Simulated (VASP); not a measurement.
# HgTe (P1) in VASP: single point with PBEsol

Aim: the single point of HgTe with PBEsol.

Everything below comes from runs of VASP 6.6.1. Logs are shortened: lines on timing, memory, paths and dates and some standing lists are left out, and cuts for length are marked.

## (1) The cell of the first run

The typed cell holds 2 atoms: a = 4.252 Å, b = 4.301 Å, c = 4.260 Å, α = 59.94°, β = 60.15°, γ = 60.05°.

## (2) Single point, PBEsol (atoms moved at random and the cell strained at random)

Contents of INCAR:

```
PREC     = Accurate       # precision mode
ENCUT    = 520            # plane-wave cutoff, eV
EDIFF    = 1E-6           # SCF threshold, eV
ISMEAR   = 0              # smearing method
SIGMA    = 0.1            # smearing width, eV
LREAL    = F              # projectors in reciprocal space
LASPH    = T              # aspherical terms in the spheres
NELM     = 80             # most SCF steps
ALGO     = Normal         # electronic algorithm
ISIF     = 2              # what is computed and relaxed
LWAVE    = F              # write WAVECAR
LCHARG   = T              # write CHGCAR
GGA      = PS             # functional
LELF     = T              # ELF
LVHAR    = T            
NBANDS   = 16             # bands
```

Contents of KPOINTS:

```
regular mesh
0
Gamma
  10 10 10
```

Contents of POSCAR:

```
HgTe
1.0
    0.0056618953      2.9968042463      3.0156977447
    3.0457611778     -0.0160317796      3.0373914195
    3.0261291713      2.9988659147      0.0036002269
Hg Te
1 1
Direct
    0.0081179884     -0.0161157343      0.0073607861
    0.4918820116      0.5161157343      0.4926392139
```

Potentials or basis: VASP PAW PBE potentials, release 64 (Hg, Te).

Launch:

```
> cat potpaw_PBE.64/Hg/POTCAR potpaw_PBE.64/Te/POTCAR > POTCAR
> mpirun -np 1 vasp_std > vasp.out
```

OUTCAR:

```text
PREC = Accurate
   ENCUT = 520
   EDIFF = 1E-6
   ISMEAR = 0
   LREAL = F
   LASPH = T
   NELM = 80
   ISIF = 2
   GGA = PS

 ion  position               nearest neighbor table
   1  0.008  0.984  0.007-   2 2.91   2 2.98   2 2.98   2 3.08   2 3.09   2 3.10
   2  0.492  0.516  0.493-   1 2.91   1 2.98   1 2.98   1 3.08   1 3.09   1 3.10

  LATTYP: Found a triclinic cell.
 ALAT       =     7.4051384659
 B/A-ratio  =     0.5741291280
 C/A-ratio  =     0.8192010589
 COS(alpha) =     0.0026660346
 COS(beta)  =     0.4145449625
 COS(gamma) =     0.8640970000

  Lattice vectors:

 A1 = (  -3.0514230731,  -2.9807724667,  -6.0530891642)
 A2 = (  -0.0056618953,  -2.9968042463,  -3.0156977447)
 A3 = (  -6.0662284538,   0.0139701112,  -0.0252939017)

Analysis of symmetry for initial positions (statically):
=====================================================================
 Subroutine PRICEL returns:
 Original cell was already a primitive cell.

 Routine SETGRP: Setting up the symmetry group for a
 triclinic supercell.

 Subroutine GETGRP returns: Found  1 space group operations
 (whereof  1 operations were pure point group operations)
 out of a pool of  2 trial point group operations.

The static configuration has the point symmetry C_1 .

Analysis of symmetry for dynamics (positions and initial velocities):
=====================================================================
 Subroutine PRICEL returns:
 Original cell was already a primitive cell.

 Routine SETGRP: Setting up the symmetry group for a
 triclinic supercell.

 Subroutine GETGRP returns: Found  1 space group operations
 (whereof  1 operations were pure point group operations)
 out of a pool of  2 trial point group operations.

The dynamic configuration has the point symmetry C_1 .

 Subroutine INISYM returns: Found  1 space group operations
 (whereof  1 operations are pure point group operations),
 and found     1 'primitive' translations

----------------------------------------------------------------------------------------

                                     Primitive cell

  volume of cell :      55.1520

  direct lattice vectors                    reciprocal lattice vectors
     0.005661895  2.996804246  3.015697745    -0.165157935  0.166459539  0.166491637
     3.045761178 -0.016031780  3.037391420     0.163781678 -0.165467683  0.164123524
     3.026129171  2.998865915  0.003600227     0.165919960  0.166229708 -0.165499781

  length of vectors
     4.251505690  4.301472400  4.260360020     0.287585443  0.284851756  0.287318511

  position of ions in fractional coordinates (direct lattice)
     0.008117988  0.983884266  0.007360786
     0.491882012  0.516115734  0.492639214

  ion indices of the primitive-cell ions
   primitive index   ion index
                 1           1
                 2           2

----------------------------------------------------------------------------------------

 KPOINTS: regular mesh

Automatic generation of k-mesh.
 Grid dimensions read from file:
 generate k-points for:   10   10   10

 Generating k-lattice:

  Cartesian coordinates                     Fractional coordinates (reciprocal lattice)
    -0.016515794  0.016645954  0.016649164     0.100000000 -0.000000000  0.000000000
     0.016378168 -0.016546768  0.016412352    -0.000000000  0.100000000  0.000000000
     0.016591996  0.016622971 -0.016549978     0.000000000 -0.000000000  0.100000000

  Length of vectors
     0.028758544  0.028485176  0.028731851

  Shift w.r.t. Gamma in fractional coordinates (k-lattice)
     0.000000000  0.000000000  0.000000000

 Subroutine IBZKPT returns following result:
 ===========================================

 Found    504 irreducible k-points:

 Following reciprocal coordinates:
            Coordinates               Weight
  0.000000  0.000000  0.000000      1.000000
  0.100000 -0.000000 -0.000000      2.000000
  0.200000 -0.000000 -0.000000      2.000000
  0.300000  0.000000  0.000000      2.000000
  0.400000 -0.000000  0.000000      2.000000
  0.500000 -0.000000  0.000000      1.000000
[... 16 lines left out ...]
 -0.400000  0.200000 -0.000000      2.000000
 -0.300000  0.200000  0.000000      2.000000
 [... further k-points ...]
   k-points           NKPTS =    504   k-points in BZ     NKDIM =    504   number of bands    NBANDS=     16
   number of dos      NEDOS =    301   number of ions     NIONS =      2
   total plane-waves  NPLWV =  32768
   dimension x,y,z NGX =    32 NGY =   32 NGZ =   32
   dimension x,y,z NGXF=    64 NGYF=   64 NGZF=   64
   ions per type =               1   1
   NGX,Y,Z   is equivalent  to a cutoff of  12.51, 12.37, 12.49 a.u.
   NGXF,Y,Z  is equivalent  to a cutoff of  25.03, 24.74, 24.97 a.u.
 SYSTEM =  unknown system
   PREC   = accura    normal or accurate (medium, high low for compatibility)
   ISTART =      0    job   : 0-new  1-cont  2-samecut
   ICHARG =      2    charge: 1-file 2-atom 10-const
   ISPIN  =      1    spin polarized calculation?
   LNONCOLLINEAR =      F non collinear calculations
   LSORBIT =      F    spin-orbit coupling
   LASPH  =      T    aspherical Exc in radial PAW
   ENCUT  =  520.0 eV  38.22 Ry    6.18 a.u.   7.90  8.00  7.92*2*pi/ulx,y,z
   NELM   =     80;   NELMIN=  2; NELMDL= -5     # of ELM steps
   EDIFF  = 0.1E-05   stopping-criterion for ELM
   LREAL  =      F    real-space projection
   EDIFFG = 0.1E-04   stopping-criterion for IOM
   NSW    =      0    number of steps for IOM
   IBRION =     -1    ionic relax: 0-MD 1-quasi-New 2-CG
   NFREE  =      0    steps in history (QN), initial steepest desc. (CG)
   ISIF   =      2    stress and relaxation
   ISYM   =      2    0-nonsym 1-usesym 2-fastsym
   POTIM  = 0.5000    time-step for ionic-motion
   TEBEG  =    0.0;   TEEND  =   0.0 temperature during run
   PSTRESS=    0.0 pullay stress
   NELECT =      18.0000    total number of electrons
   NUPDOWN=      -1.0000    fix difference up-down
   EMIN   =  10.00;   EMAX   =-10.00  energy-range for DOS
   EFERMI =   0.00;   METHOD = LEGACY
   ISMEAR =     0;   SIGMA  =   0.10  broadening in eV -4-tet -1-fermi 0-gaus
   EFERMI_NEDOS =   21; number of points for ismear=-14 and -15
   IALGO  =     38    algorithm
   IMIX   =      4    mixing-type and parameters
     AMIX     =   0.40;   BMIX     =  1.00
     AMIX_MAG =   1.60;   BMIX_MAG =  1.00
  volume/ion in A,a.u.               =      27.58       186.09
  Fermi-wavevector in a.u.,A,eV,Ry     =   1.127142  2.129990 17.285509  1.270449
  Thomas-Fermi vector in A             =   2.263827
   LORBIT       =      0    0 simple, 1 ext, 2 COOP (PROOUT), +10 PAW based schemes
   GGA     = PS    functional components
   LHFCALC =     F    Hartree Fock is set to
   AEXX    =    0.0000 exact exchange contribution
   IVDW    =     0    specifies the selected vdW correction
   LEPSILON=     F    determine dielectric tensor
   LRPA    =     F    only Hartree local field effects (RPA)
 non-spin polarized calculation
 Gauss-broadening in eV      SIGMA  =   0.10
  energy-cutoff  :      520.00
  volume of cell :       55.15
 maximum number of plane-waves:      1502
   NGX = 15   NGY = 15   NGZ = 15

 number of electron      18.0000001 magnetization

 Free energy of the ion-electron system (eV)
  ---------------------------------------------------
  ext. energy  EPLUGINS =         0.00000000
  ---------------------------------------------------
  free energy    TOTEN  =        -4.20505795 eV

  energy without entropy =       -4.20266311  energy(sigma->0) =       -4.20386053

 E-fermi :   4.5112     XC(G=0): -10.1781

 val. band max:        4.4888256475   @ k =   0.0000   0.5000   0.1000
 cond. band min:       4.5729572719   @ k =  -0.2000   0.0000   0.3000
 fundamental gap:      0.0841316244
 Fermi energy:         4.5111756456

 k-point     1 :       0.0000    0.0000    0.0000
  band No.  band energies     occupation
      1      -7.7216      2.00000
      2      -2.2580      2.00000
      3      -2.2304      2.00000
      4      -2.1881      2.00000
      5      -2.1761      2.00000
      6      -2.1568      2.00000
[... 8 lines left out ...]
     15      12.5142      0.00000
     16      12.5964      0.00000

 k-point     2 :       0.1000   -0.0000   -0.0000
  band No.  band energies     occupation
      1      -7.6295      2.00000
      2      -2.2947      2.00000
      3      -2.2672      2.00000
      4      -2.1844      2.00000
      5      -2.1693      2.00000
      6      -2.1485      2.00000
[... 8 lines left out ...]
     15      12.5715      0.00000
     16      12.6248      0.00000

 k-point     3 :       0.2000   -0.0000   -0.0000
  band No.  band energies     occupation
      1      -7.3661      2.00000
      2      -2.3945      2.00000
      3      -2.3642      2.00000
      4      -2.2262      2.00000
      5      -2.1218      2.00000
      6      -2.1071      2.00000
[... 8 lines left out ...]
     15      13.0005      0.00000
     16      13.0758      0.00000

 k-point     4 :       0.3000    0.0000    0.0000
  band No.  band energies     occupation
      1      -6.9797      2.00000
      2      -2.5163      2.00000
      3      -2.4793      2.00000
      4      -2.3409      2.00000
      5      -2.0601      2.00000
      6      -2.0492      2.00000
[... 8 lines left out ...]
     15      13.7762      0.00000
     16      13.8758      0.00000
[... 324 lines left out ...]
 k-point    22 :       0.5000    0.2000   -0.0000
  band No.  band energies     occupation
      1      -6.4931      2.00000
      2      -2.4820      2.00000
      3      -2.4582      2.00000
      4      -2.3411      2.00000
      5      -1.9644      2.00000
      6      -1.9597      2.00000
[... 8 lines left out ...]
     15      15.8881      0.00000
     16      16.1907      0.00000

 k-point    23 :      -0.4000    0.2000   -0.0000
  band No.  band energies     occupation
      1      -6.4318      2.00000
      2      -2.5861      2.00000
      3      -2.5318      2.00000
      4      -2.2822      2.00000
      5      -1.9793      2.00000
      6      -1.9361      2.00000
[... 8 lines left out ...]
     15      14.6551      0.00000
     16      15.1365      0.00000

 k-point    24 :      -0.3000    0.2000    0.0000
  band No.  band energies     occupation
      1      -6.6043      2.00000
      2      -2.6305      2.00000
      3      -2.5582      2.00000
      4      -2.2437      2.00000
      5      -2.0228      2.00000
      6      -1.9537      2.00000
[... 8 lines left out ...]
     15      14.3770      0.00000
     16      15.7256      0.00000

 [... further k-points ...]

------------------------ aborting loop because EDIFF is reached ----------------------------------------

  FORCE on cell =-STRESS in cart. coord.  units (eV):
  Direction    XX          YY          ZZ          XY          YZ          ZX
  --------------------------------------------------------------------------------------
  -------------------------------------------------------------------------------------
  Total       -0.3901763     -0.0054500     -0.3241445      0.0529764      0.0595522     -0.0610114
  in kB      -11.3347070     -0.1583251     -9.4164699      1.5389768      1.7300053     -1.7723958
  external PRESSURE =      -6.9698340 kB  Pullay stress =       0.0000000 kB

 VOLUME and BASIS-vectors are now :
 -----------------------------------------------------------------------------
  energy-cutoff  :      520.00
  volume of cell :       55.15
      direct lattice vectors                 reciprocal lattice vectors
     0.005661895  2.996804246  3.015697745    -0.165157935  0.166459539  0.166491637
     3.045761178 -0.016031780  3.037391420     0.163781678 -0.165467683  0.164123524
     3.026129171  2.998865915  0.003600227     0.165919960  0.166229708 -0.165499781

 POSITION                                       TOTAL-FORCE (eV/Angst)
 -----------------------------------------------------------------------------------
      3.01900      0.03063      3.01295         0.107000     -0.233202      0.104103
      3.06554      2.94316      3.05279        -0.107000      0.233202     -0.104103
 -----------------------------------------------------------------------------------
    total drift:                               -0.000054      0.000049     -0.000031

  FREE ENERGIE OF THE ION-ELECTRON SYSTEM (eV)
  ---------------------------------------------------
  free  energy   TOTEN  =        -4.2050579478 eV

  energy  without entropy=       -4.2026631091  energy(sigma->0) =       -4.20386053
```

It took 2.7 min on 1 thread of AMD EPYC 9R45 (Zen 5), shared host; peak memory 0.52 GiB.

Results:

- Free energy: -4.2051 eV
- Pressure: -0.7 GPa
- Largest force: 0.277 eV/Å
- Band gap on the k mesh: zero (bands 9 and 10 overlap by 2.71 eV)

Forces on the atoms (eV/Å):
```
Hg   0.107 -0.233  0.104
Te  -0.107  0.233 -0.104
```

Caveat: the cell differs from its parent crystal (atoms moved at random and the cell strained at random); the PAW data sets were made with another functional, which shifts forces and pressure a little; spin-orbit coupling is left out, which moves the levels of the heavy elements.
